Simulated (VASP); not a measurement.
Input of a VASP 6.6.1 run:

File INCAR:

```
ALGO = Normal ; EDIFF = 1E-6
ENCUT = 500 ; GGA = CA
GGA_COMPAT = False ; ISIF = 2
ISMEAR = -1 ; LASPH = True
LCHARG = False ; LREAL = False
LWAVE = False ; NBANDS = 12
NELM = 120 ; PREC = Accurate
SIGMA = 0.1
```

KPOINTS

```
k-points
0
Gamma
  16 16 16
```

Contents of POSCAR:

```
As
1.0
   -2.4468012697      2.4468012697      1.2850128428
    2.4468012697     -2.4468012697      1.2850128428
    2.4468012697      2.4468012697     -1.2850128428
As
2
Direct
   -0.3750000000     -0.1250000000     -0.2500000000
    0.3750000000      0.1250000000      0.2500000000
```

Potentials or basis: VASP PAW LDA potentials, release 64 (As).

Run with:

```console
$ cat potpaw_LDA.64/As/POTCAR > POTCAR
$ mpirun -np 1 vasp_std > vasp.out
```

Question: What does it give for the pressure?

Answer: 32.3 GPa.

Question: Estimate the band gap on the k mesh.

Answer: Zero (bands 5 and 6 overlap by 8.50 eV).

Caveat: the cell stands under pressure.

Cost: the LDA single point behind this (2 atoms in its input) took 64 s of wall time on one MPI rank of Intel Xeon 8481C. The host was shared with other jobs.
